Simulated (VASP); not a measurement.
A run of VASP 6.6.1:

The input INCAR:

```
PREC = Accurate
ENCUT = 500
EDIFF = 1E-8
ISMEAR = 0
SIGMA = 0.01
LREAL = F
LASPH = T
NELM = 120
ALGO = Normal
ISIF = 2
LWAVE = F
LCHARG = T
GGA = PE
NBANDS = 11
IBRION = 8
NSW = 1
GGA_COMPAT = F
```

File KPOINTS:

```
regular mesh
0
Gamma
  8 8 8
```

The input POSCAR:

```
Si
1.0
    0.0000000000      2.7351619049      2.7351619049
    2.7351619049      0.0000000000      2.7351619049
    2.7351619049      2.7351619049      0.0000000000
Si
2
Direct
    0.0000000000      0.0000000000      0.0000000000
    0.2500000000      0.2500000000      0.2500000000
```

Potentials or basis: VASP PAW PBE potentials, release 64 (Si).

The run is started by

```console
$ cat potpaw_PBE.64/Si/POTCAR > POTCAR
$ mpirun -np 1 vasp_std > vasp.out
```

Hardware: 1 thread of Intel Xeon 8481C, with other jobs on the host.

**Question.** Estimate the wall time of this run.

**Answer.** It took 58 s on 1 thread of Intel Xeon 8481C (shared host), peak memory 0.21 GiB. Counts: scf iterations 26, k points 29.
